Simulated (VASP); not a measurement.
**AlAs: single point with r2SCAN**

AlAs:

```
CELL_PARAMETERS angstrom
0.00000 2.83040 2.83040
2.83040 0.00000 2.83040
2.83040 2.83040 0.00000
ATOMIC_POSITIONS crystal
Al 0.00000 0.00000 0.00000
As 0.25000 0.27500 0.25000
```

```json
{
 "Program": "VASP 6.6.1",
 "Task": "single point",
 "Functional": "r2SCAN",
 "Potentials or basis": "VASP PAW PBE potentials, release 64 (Al, As)",
 "Cutoff": "550 eV",
 "k mesh": "4 × 4 × 4, shifted",
 "Occupations": "fermi-dirac, width 0.15 eV",
 "Spin": "no spin polarisation"
}
```

| Quantity | Value |
| --- | --- |
| Pressure | 0.9 GPa |
| Largest force | 0.970 eV/Å |
| Band gap on the k mesh | 2.05 eV (least direct gap 3.29 eV) |

Forces in eV/Å, atoms in the order of the input:
```
Al   0.679 -0.139  0.679
As  -0.679  0.139 -0.679
```

Stress tensor (GPa, compression positive):
```
 0.87 -2.00  0.35
-2.00  1.09 -2.00
 0.35 -2.00  0.87
```

Levels at points of the mesh, in eV from the valence-band top:
```tsv
k point	band 1	band 2	band 3	band 4	band 5	band 6	band 7	band 8	band 9
(0.12, 0.12, 0.12)	-12.25	-1.28	-0.50	-0.23	3.23	4.84	5.00	5.15	8.91
```

It took 72 s on 1 thread of Intel(R) Xeon(R) Platinum 8375C CPU @ 2.90GHz (Ice Lake) (shared host), peak memory 0.21 GiB.

Caveat: the PAW data sets were made with another functional, which shifts forces and pressure a little; a shifted mesh leaves out Γ, where band edges can lie. r2SCAN opens gaps a little over a GGA but as a rule still falls short of measured ones.
